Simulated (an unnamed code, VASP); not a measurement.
Pd: VASP beside the unnamed code

```
Pd
1.0
    -1.61510    1.61510    1.61510
     1.61510   -1.61510    1.61510
     1.61510    1.61510   -1.61510
Pd
1
Direct
  0.00000 0.00000 0.00000
```

Alike in both runs: task single point; functional r2SCAN; k mesh 16 × 16 × 16; occupations fermi-dirac, width 0.05 eV; collinear spin.

```csv
,VASP,unnamed code
version,VASP 6.6.1,unnamed code
potentials or method,"VASP PAW PBE potentials, release 64 (Pd)","plane waves (500 eV) with PAW, scalar-relativistic"
plane-wave cutoff (eV),520,500
valence electrons in the cell,10,18
```

VASP gave:

| Item | Value |
| --- | --- |
| pressure (GPa) | -14.6 |
| net moment per atom (μB) | 0.00 |

Problem. Estimate the unnamed code's values.

Solution. Pressure (GPa): -14.9; net moment per atom (μB): 0.00.

VASP's potentials were made for PBE, not for r2SCAN. VASP's potentials hold 10 valence electrons a cell and the unnamed code's 18, so a difference there can come from the potentials and not from the codes. The unnamed code's warnings: seeded moment not kept, stability check not made.

Run times:

|  | VASP | unnamed code |
| --- | --- | --- |
| wall time | not given | 49 s |
| run on | 1 core | 1 thread |
| processor | AMD EPYC 9R45 (Zen 5) | Intel Xeon Platinum 8259CL (Skylake/Cascade Lake) |
| launch command | `mpirun -np 1 vasp_std > vasp.out` | `dft run input.yaml --threads 1 --pin off --max-ram 3584MiB --backend cpu --events-out ev --progress --plain --runs-dir out` |

Each time is that of a single run on a shared host, so it is rough. A run may also have computed things that aren't shown. The unnamed code was a development build.
